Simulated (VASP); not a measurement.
A run of VASP 6.6.1:

The input INCAR:

```
PREC     = Accurate       # precision mode
ENCUT    = 500            # plane-wave cutoff, eV
EDIFF    = 1E-6           # SCF threshold, eV
ISMEAR   = 0              # smearing method
SIGMA    = 0.15           # smearing width, eV
LREAL    = False          # projectors in reciprocal space
LASPH    = True           # aspherical terms in the spheres
NELM     = 120            # most SCF steps
ALGO     = Normal         # electronic algorithm
ISIF     = 2              # what is computed and relaxed
LWAVE    = False          # write WAVECAR
LCHARG   = True           # write CHGCAR
LELF     = True           # ELF
LVHAR    = True         
NBANDS   = 54             # bands
GGA_COMPAT= False
```

Contents of KPOINTS:

```
Automatic mesh
0
Gamma
  12 12 6
```

The input POSCAR:

```
Ta
1.0
    4.5728176551      0.0000000000      0.0000000000
   -2.2864088276      3.9601762562      0.0000000000
    0.0000000000      0.0000000000      8.0336351708
Ta
8
Direct
    0.0000000000      0.3231711746      0.0000000000
    0.3231711746      0.0000000000      0.0000000000
    0.6768288254      0.6768288254      0.0000000000
    1.0000000000      0.6768288254      0.5000000000
    0.6768288254      0.0000000000      0.5000000000
    0.3231711746      0.3231711746      0.5000000000
    0.6666666667      0.3333333333      0.7500000000
    0.3333333333      0.6666666667      0.2500000000
```

Potentials or basis: VASP PAW LDA potentials, release 64 (Ta_pv).

The run is started by

```sh
$ cat potpaw_LDA.64/Ta_pv/POTCAR > POTCAR
$ mpirun -np 1 vasp_std > vasp.out
```

Hardware: 1 thread of Oxide Virtual Turin-like Processor, with other jobs on the host.

Q: Estimate the wall time of this run.

A: It took 9.6 min on 1 thread of Oxide Virtual Turin-like Processor, on a shared host, peak memory 0.44 GiB. Counts: scf iterations 13, k points 76.
